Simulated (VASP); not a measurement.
A run of VASP 6.6.1 is set up as follows.

POSCAR

```
SiC
1.0
    3.0969278908      0.0000000000      0.0000000000
    0.0000000000      4.3797173765      0.0000000000
    0.0000000000      0.0000000000      3.0969278908
Si C
2 2
Direct
    0.0000000000      0.0000000000      0.0000000000
    0.5000000000      0.5000000000      0.5000000000
    0.5000000000      0.2500000000      0.0000000000
    1.0000000000      0.7500000000      0.5000000000
```

Contents of INCAR.step1:

```
PREC = Accurate ; ENCUT = 520
EDIFF = 1E-5 ; ISMEAR = 0
SIGMA = 0.01 ; LREAL = False
LASPH = True ; NELM = 120
ALGO = Normal ; ISIF = 2
LWAVE = True ; GGA = PE
NBANDS = 16 ; GGA_COMPAT = False
```

Contents of INCAR.step2:

```
PREC = Accurate ; ENCUT = 520
EDIFF = 1E-6 ; ISMEAR = 0
SIGMA = 0.01 ; LREAL = False
LASPH = True ; NELM = 120
ALGO = Normal ; ISIF = 2
LWAVE = False ; LCHARG = True
GGA = PE ; LHFCALC = True
HFSCREEN = 0.2079 ; PRECFOCK = Normal
LELF = True ; LVHAR = True
ISTART = 1 ; NBANDS = 16
GGA_COMPAT = False
```

Contents of KPOINTS:

```
Automatic mesh
0
Gamma
  6 4 6
```

Potentials or basis: VASP PAW PBE potentials, release 64 (Si, C).

Launch:

```bash
$ cat potpaw_PBE.64/Si/POTCAR potpaw_PBE.64/C/POTCAR > POTCAR
$ cp INCAR.step1 INCAR
$ mpirun -np 1 vasp_std > vasp.out
$ cp INCAR.step2 INCAR
$ mpirun -np 1 vasp_std > vasp.out
```

Task: Estimate the pressure.

Result: -5.1 GPa.

Task: Estimate the band gap on the k mesh.

Result: 2.24 eV.

Caveat: the cell stands under tension; the PAW data sets were made with another functional, which shifts forces and pressure a little. A k mesh can miss the band edges.

Cost: the HSE06 single point behind this (4 atoms in its input) took 76 min (wall time) on one MPI rank of Intel Xeon 8259CL. The host was shared, so the time is rough.
